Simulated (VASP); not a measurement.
# SnO in VASP: a series of runs

SnO is run at these levels: PBE+D3(BJ); tasks: single point.

Program: VASP 6.6.1. These are calculated values, not measurements. Logs are shortened: lines on timing, memory, paths and dates and some standing lists are left out, and cuts for length are marked.

## Step 1: The cell of the first run

The cell holds a slab with vacuum, 8 atoms: a = 3.820 Å, b = 3.820 Å, c = 22.226 Å, α = 90.00°, β = 90.00°, γ = 90.00°.

## Step 2: Single point, PBE+D3(BJ) (layers slid over each other)

The input, INCAR:

```
PREC = Accurate
ENCUT = 520
EDIFF = 1E-6
ISMEAR = 0
SIGMA = 0.05
LREAL = F
LASPH = T
NELM = 120
ALGO = Normal
ISIF = 2
LWAVE = F
LCHARG = F
LDIPOL = T
IDIPOL = 3
DIPOL = 0.5 0.5 0.404
GGA = PE
IVDW = 12
NBANDS = 50
GGA_COMPAT = F
NELMDL = -8
```

The input, KPOINTS:

```
regular mesh
0
Gamma
  7 7 1
```

The input, POSCAR:

```
SnO
1.0
    3.8201708766      0.0000000000      0.0000000000
    0.0000000000      3.8201708766      0.0000000000
    0.0000000000      0.0000000000     22.2260720666
Sn O
4 4
Direct
    0.5000000000      0.0000000000      0.2024649244
    0.0000000000      0.5000000000      0.3087831270
    0.1250000000      1.0000000000      0.5000000000
    0.6250000000      0.5000000000      0.6063182026
    0.0000000000      0.0000000000      0.2556240257
    0.5000000000      0.5000000000      0.2556240257
    0.6250000000      1.0000000000      0.5531591013
    0.1250000000      0.5000000000      0.5531591013
```

Potentials or basis: VASP PAW PBE potentials, release 64 (Sn_d, O).

The run is started by

```bash
cat potpaw_PBE.64/Sn_d/POTCAR potpaw_PBE.64/O/POTCAR > POTCAR
mpirun -np 1 vasp_std > vasp.out
```

OUTCAR:

```text
PREC = Accurate
   ENCUT = 520
   EDIFF = 1E-6
   ISMEAR = 0
   LREAL = F
   LASPH = T
   NELM = 120
   ISIF = 2
   GGA = PE
   IVDW = 12
   NELMDL = -8
 IVDW          = 12

 ion  position               nearest neighbor table
   1  0.500  0.000  0.202-   5 2.25   6 2.25   6 2.25   5 2.25   2 3.59   2 3.59   2 3.59   2 3.59

   2  0.000  0.500  0.309-   5 2.25   6 2.25   5 2.25   6 2.25   1 3.59   1 3.59   1 3.59   1 3.59

   3  0.125  0.000  0.500-   7 2.25   8 2.25   8 2.25   7 2.25   4 3.59   4 3.59   4 3.59   4 3.59

   4  0.625  0.500  0.606-   7 2.25   8 2.25   7 2.25   8 2.25   3 3.59   3 3.59   3 3.59   3 3.59

   5  0.000  0.000  0.256-   2 2.25   2 2.25   1 2.25   1 2.25
   6  0.500  0.500  0.256-   2 2.25   2 2.25   1 2.25   1 2.25
   7  0.625  0.000  0.553-   3 2.25   3 2.25   4 2.25   4 2.25
   8  0.125  0.500  0.553-   3 2.25   3 2.25   4 2.25   4 2.25

  LATTYP: Found a simple tetragonal cell.
 ALAT       =     3.8201708766
 C/A-ratio  =     5.8180832179

  Lattice vectors:

 A1 = (   3.8201708766,   0.0000000000,   0.0000000000)
 A2 = (   0.0000000000,   3.8201708766,   0.0000000000)
 A3 = (   0.0000000000,   0.0000000000,  22.2260720666)

Analysis of symmetry for initial positions (statically):
=====================================================================
 Subroutine PRICEL returns:
 Original cell was already a primitive cell.

 Routine SETGRP: Setting up the symmetry group for a
 simple tetragonal supercell.

 Subroutine GETGRP returns: Found  4 space group operations
 (whereof  2 operations were pure point group operations)
 out of a pool of 16 trial point group operations.

The static configuration has the point symmetry C_1h.
 The point group associated with its full space group is C_2h.

Analysis of symmetry for dynamics (positions and initial velocities):
=====================================================================
 Subroutine PRICEL returns:
 Original cell was already a primitive cell.

 Routine SETGRP: Setting up the symmetry group for a
 simple tetragonal supercell.

 Subroutine GETGRP returns: Found  4 space group operations
 (whereof  2 operations were pure point group operations)
 out of a pool of 16 trial point group operations.

The dynamic configuration has the point symmetry C_1h.
 The point group associated with its full space group is C_2h.

 Subroutine INISYM returns: Found  4 space group operations
 (whereof  2 operations are pure point group operations),
 and found     1 'primitive' translations

----------------------------------------------------------------------------------------

                                     Primitive cell

  volume of cell :     324.3608

  direct lattice vectors                    reciprocal lattice vectors
     3.820170877  0.000000000  0.000000000     0.261768395  0.000000000  0.000000000
     0.000000000  3.820170877  0.000000000     0.000000000  0.261768395  0.000000000
     0.000000000  0.000000000 22.226072067     0.000000000  0.000000000  0.044992205

  length of vectors
     3.820170877  3.820170877 22.226072067     0.261768395  0.261768395  0.044992205

  position of ions in fractional coordinates (direct lattice)
     0.500000000  0.000000000  0.202464924
     0.000000000  0.500000000  0.308783127
     0.125000000  0.000000000  0.500000000
     0.625000000  0.500000000  0.606318203
     0.000000000  0.000000000  0.255624026
     0.500000000  0.500000000  0.255624026
     0.625000000  0.000000000  0.553159101
     0.125000000  0.500000000  0.553159101

  ion indices of the primitive-cell ions
   primitive index   ion index
                 1           1
                 2           2
                 3           3
                 4           4
                 5           5
                 6           6
                 7           7
                 8           8

----------------------------------------------------------------------------------------

 KPOINTS: regular mesh

Automatic generation of k-mesh.
 Grid dimensions read from file:
 generate k-points for:    7    7    1

 Generating k-lattice:

  Cartesian coordinates                     Fractional coordinates (reciprocal lattice)
     0.037395485  0.000000000  0.000000000     0.142857143  0.000000000  0.000000000
     0.000000000  0.037395485  0.000000000     0.000000000  0.142857143  0.000000000
     0.000000000  0.000000000  0.044992205     0.000000000  0.000000000  1.000000000

  Length of vectors
     0.037395485  0.037395485  0.044992205

  Shift w.r.t. Gamma in fractional coordinates (k-lattice)
     0.000000000  0.000000000  0.000000000

 Subroutine IBZKPT returns following result:
 ===========================================

 Found     16 irreducible k-points:

 Following reciprocal coordinates:
            Coordinates               Weight
  0.000000  0.000000  0.000000      1.000000
  0.142857  0.000000  0.000000      2.000000
  0.000000  0.142857  0.000000      2.000000
  0.285714  0.000000  0.000000      2.000000
  0.000000  0.285714  0.000000      2.000000
  0.428571  0.000000  0.000000      2.000000
[... 8 lines left out ...]
 -0.285714  0.428571  0.000000      4.000000
  0.428571  0.428571  0.000000      4.000000
   k-points           NKPTS =     16   k-points in BZ     NKDIM =     16   number of bands    NBANDS=     50
   number of dos      NEDOS =    301   number of ions     NIONS =      8
   total plane-waves  NPLWV = 131712
   dimension x,y,z NGX =    28 NGY =   28 NGZ =  168
   dimension x,y,z NGXF=    56 NGYF=   56 NGZF=  336
   ions per type =               4   4
   NGX,Y,Z   is equivalent  to a cutoff of  12.19, 12.19, 12.57 a.u.
   NGXF,Y,Z  is equivalent  to a cutoff of  24.37, 24.37, 25.13 a.u.
 SYSTEM =  unknown system
   PREC   = accura    normal or accurate (medium, high low for compatibility)
   ISTART =      0    job   : 0-new  1-cont  2-samecut
   ICHARG =      2    charge: 1-file 2-atom 10-const
   ISPIN  =      1    spin polarized calculation?
   LNONCOLLINEAR =      F non collinear calculations
   LSORBIT =      F    spin-orbit coupling
   LASPH  =      T    aspherical Exc in radial PAW
   ENCUT  =  520.0 eV  38.22 Ry    6.18 a.u.   7.10  7.10 41.33*2*pi/ulx,y,z
   NELM   =    120;   NELMIN=  2; NELMDL= -8     # of ELM steps
   EDIFF  = 0.1E-05   stopping-criterion for ELM
   LREAL  =      F    real-space projection
   EDIFFG = 0.1E-04   stopping-criterion for IOM
   NSW    =      0    number of steps for IOM
   IBRION =     -1    ionic relax: 0-MD 1-quasi-New 2-CG
   NFREE  =      0    steps in history (QN), initial steepest desc. (CG)
   ISIF   =      2    stress and relaxation
   ISYM   =      2    0-nonsym 1-usesym 2-fastsym
   POTIM  = 0.5000    time-step for ionic-motion
   TEBEG  =    0.0;   TEEND  =   0.0 temperature during run
   PSTRESS=    0.0 pullay stress
   NELECT =      80.0000    total number of electrons
   NUPDOWN=      -1.0000    fix difference up-down
   EMIN   =  10.00;   EMAX   =-10.00  energy-range for DOS
   EFERMI =   0.00;   METHOD = LEGACY
   ISMEAR =     0;   SIGMA  =   0.05  broadening in eV -4-tet -1-fermi 0-gaus
   EFERMI_NEDOS =   21; number of points for ismear=-14 and -15
   IALGO  =     38    algorithm
   IMIX   =      4    mixing-type and parameters
     AMIX     =   0.40;   BMIX     =  1.00
     AMIX_MAG =   1.60;   BMIX_MAG =  1.00
  volume/ion in A,a.u.               =      40.55       273.61
  Fermi-wavevector in a.u.,A,eV,Ry     =   1.026665  1.940115 14.341097  1.054041
  Thomas-Fermi vector in A             =   2.160570
   LORBIT       =      0    0 simple, 1 ext, 2 COOP (PROOUT), +10 PAW based schemes
   GGA     = PE    functional components
   LHFCALC =     F    Hartree Fock is set to
   AEXX    =    0.0000 exact exchange contribution
   IVDW    =    12    specifies the selected vdW correction
   LEPSILON=     F    determine dielectric tensor
   LRPA    =     F    only Hartree local field effects (RPA)
 non-spin polarized calculation
 Gauss-broadening in eV      SIGMA  =   0.05
  energy-cutoff  :      520.00
  volume of cell :      324.36
 maximum number of plane-waves:      8769
   NGX = 15   NGY = 15   NGZ = 83

 dipolmoment           0.000000      0.000000      0.000061 electrons x Angstroem

 number of electron      79.9999970 magnetization

 dipolmoment           0.000000      0.000000     -0.000027 electrons x Angstroem

 Free energy of the ion-electron system (eV)
  ---------------------------------------------------
  ext. energy  EPLUGINS =         0.00000000
  ---------------------------------------------------
  free energy    TOTEN  =       -45.17633398 eV

  energy without entropy =      -45.17633398  energy(sigma->0) =      -45.17633398

 E-fermi :   0.0489     XC(G=0):  -5.3359

 val. band max:       -0.2253362106   @ k =   0.1429   0.0000   0.0000
 cond. band min:       2.3265130641   @ k =   0.4286   0.0000   0.0000
 fundamental gap:      2.5518492747
 Fermi energy:         0.0489421814

 k-point     1 :       0.0000    0.0000    0.0000
  band No.  band energies     occupation
      1     -21.0556      2.00000
      2     -21.0555      2.00000
      3     -20.6950      2.00000
      4     -20.6949      2.00000
      5     -20.6572      2.00000
      6     -20.6570      2.00000
[... 42 lines left out ...]
     49       5.1998      0.00000
     50       5.2306      0.00000

 k-point     2 :       0.1429    0.0000    0.0000
  band No.  band energies     occupation
      1     -21.0467      2.00000
      2     -21.0466      2.00000
      3     -20.6956      2.00000
      4     -20.6955      2.00000
      5     -20.6589      2.00000
      6     -20.6584      2.00000
[... 734 lines left out ...]
 k-point    16 :       0.4286    0.4286    0.0000
  band No.  band energies     occupation
      1     -20.9964      2.00000
      2     -20.9962      2.00000
      3     -20.9824      2.00000
      4     -20.9822      2.00000
      5     -20.6620      2.00000
      6     -20.6618      2.00000
[... 42 lines left out ...]
     49       6.1971      0.00000
     50       6.4151      0.00000

------------------------ aborting loop because EDIFF is reached ----------------------------------------

 vacuum level on the upper side and lower side of the slab       (xc-potential included)        -0.266        -0.265

 Edisp (eV)   -1.23413

 E8    (eV) :    -0.5457

  FORCE on cell =-STRESS in cart. coord.  units (eV):
  Direction    XX          YY          ZZ          XY          YZ          ZX
  --------------------------------------------------------------------------------------
  -------------------------------------------------------------------------------------
  Total       0.15132     0.20769    -0.16805     0.00000     0.00000     0.08321
  in kB       0.74744     1.02590    -0.83008     0.00000     0.00000     0.41101
  external pressure =        0.31 kB  Pullay stress =        0.00 kB

 VOLUME and BASIS-vectors are now :
 -----------------------------------------------------------------------------
  energy-cutoff  :      520.00
  volume of cell :      324.36
      direct lattice vectors                 reciprocal lattice vectors
     3.820170877  0.000000000  0.000000000     0.261768395  0.000000000  0.000000000
     0.000000000  3.820170877  0.000000000     0.000000000  0.261768395  0.000000000
     0.000000000  0.000000000 22.226072067     0.000000000  0.000000000  0.044992205

 POSITION                                       TOTAL-FORCE (eV/Angst)
 -----------------------------------------------------------------------------------
      1.91009      0.00000      4.50000        -0.001604      0.000000     -0.081980
      0.00000      1.91009      6.86304        -0.005810      0.000000      0.149827
      0.47752      0.00000     11.11304         0.005810      0.000000     -0.149827
      2.38761      1.91009     13.47607         0.001604      0.000000      0.081980
      0.00000      0.00000      5.68152         0.003369      0.000000      0.007661
      1.91009      1.91009      5.68152        -0.009902      0.000000      0.008134
      2.38761      0.00000     12.29455         0.009902      0.000000     -0.008134
      0.47752      1.91009     12.29455        -0.003369      0.000000     -0.007661
 -----------------------------------------------------------------------------------
    total drift:                               -0.000000      0.000000     -0.001259

  FREE ENERGIE OF THE ION-ELECTRON SYSTEM (eV)
  ---------------------------------------------------
  free  energy   TOTEN  =       -46.4104680222 eV

  energy  without entropy=      -46.4104680222  energy(sigma->0) =      -46.41046802

 vacuum level on the upper side and lower side of the slab         4.748         4.751
```

Wall time 8.9 min (1 thread of Oxide Virtual Turin-like, shared host); peak memory 0.42 GiB.

What came out:

- Free energy: -46.4105 eV
- Largest force: 0.150 eV/Å
- Band gap on the k mesh: 2.55 eV (least direct gap 2.58 eV)
- Dispersion energy per atom: -0.154 eV

Forces on the atoms (eV/Å):
```
Sn  -0.002  0.000 -0.082
Sn  -0.006  0.000  0.150
Sn   0.006  0.000 -0.150
Sn   0.002  0.000  0.082
O    0.003  0.000  0.008
O   -0.010  0.000  0.008
O    0.010  0.000 -0.008
O   -0.003  0.000 -0.008
```

Caveat: the cell differs from its parent crystal (layers slid over each other); spin-orbit coupling is left out, which moves the levels of the heavy elements.

## Step 3: Single point, PBE+D3(BJ) (layers slid over each other)

The input, INCAR:

```
PREC     = Accurate       # precision mode
ENCUT    = 520            # plane-wave cutoff, eV
EDIFF    = 1E-6           # SCF threshold, eV
ISMEAR   = 0              # smearing method
SIGMA    = 0.05           # smearing width, eV
LREAL    = False          # projectors in reciprocal space
LASPH    = True           # aspherical terms in the spheres
NELM     = 120            # most SCF steps
ALGO     = Normal         # electronic algorithm
ISIF     = 2              # what is computed and relaxed
LWAVE    = False          # write WAVECAR
LCHARG   = False          # write CHGCAR
LDIPOL   = True         
IDIPOL   = 3            
DIPOL    = 0.5 0.5 0.404
GGA      = PE             # functional
IVDW     = 12             # dispersion correction
NBANDS   = 50             # bands
GGA_COMPAT= False        
NELMDL   = -8
```

KPOINTS is that of step 2.

The input, POSCAR:

```
SnO
1.0
    3.8201708766      0.0000000000      0.0000000000
    0.0000000000      3.8201708766      0.0000000000
    0.0000000000      0.0000000000     22.2260720666
Sn O
4 4
Direct
    0.5000000000      0.0000000000      0.2024649244
    0.0000000000      0.5000000000      0.3087831270
    0.3750000000      1.0000000000      0.5000000000
    0.8750000000      0.5000000000      0.6063182026
    0.0000000000      0.0000000000      0.2556240257
    0.5000000000      0.5000000000      0.2556240257
    0.8750000000      1.0000000000      0.5531591013
    0.3750000000      0.5000000000      0.5531591013
```

Potentials or basis: VASP PAW PBE potentials, release 64 (Sn_d, O).

The run is started by

```bash
cat potpaw_PBE.64/Sn_d/POTCAR potpaw_PBE.64/O/POTCAR > POTCAR
mpirun -np 1 vasp_std > vasp.out
```

Wall time 8.3 min (1 thread of Oxide Virtual Turin-like, shared host); peak memory 0.42 GiB.

It converged, with:

| Property | Result |
| --- | --- |
| Free energy | -46.4270 eV |
| Largest force | 0.180 eV/Å |
| Band gap on the k mesh | 2.58 eV (least direct gap 2.60 eV) |
| Dispersion energy per atom | -0.154 eV |

Forces on the atoms (eV/Å):
```
Sn  -0.002  0.000 -0.080
Sn  -0.005  0.000  0.180
Sn   0.005  0.000 -0.180
Sn   0.002  0.000  0.080
O    0.003  0.000  0.011
O   -0.009  0.000  0.011
O    0.009  0.000 -0.011
O   -0.003  0.000 -0.011
```

Levels at points of the mesh, in eV from the valence-band top:
| k point | band 36 | band 37 | band 38 | band 39 | band 40 | band 41 | band 42 | band 43 | band 44 | band 45 |
| --- | --- | --- | --- | --- | --- | --- | --- | --- | --- | --- |
| (0.00, 0.00, 0.00) | -1.90 | -1.90 | -1.90 | -0.52 | -0.02 | 2.58 | 2.91 | 2.91 | 3.78 | 4.90 |

Caveat: the cell differs from its parent crystal (layers slid over each other); spin-orbit coupling is left out, which moves the levels of the heavy elements.
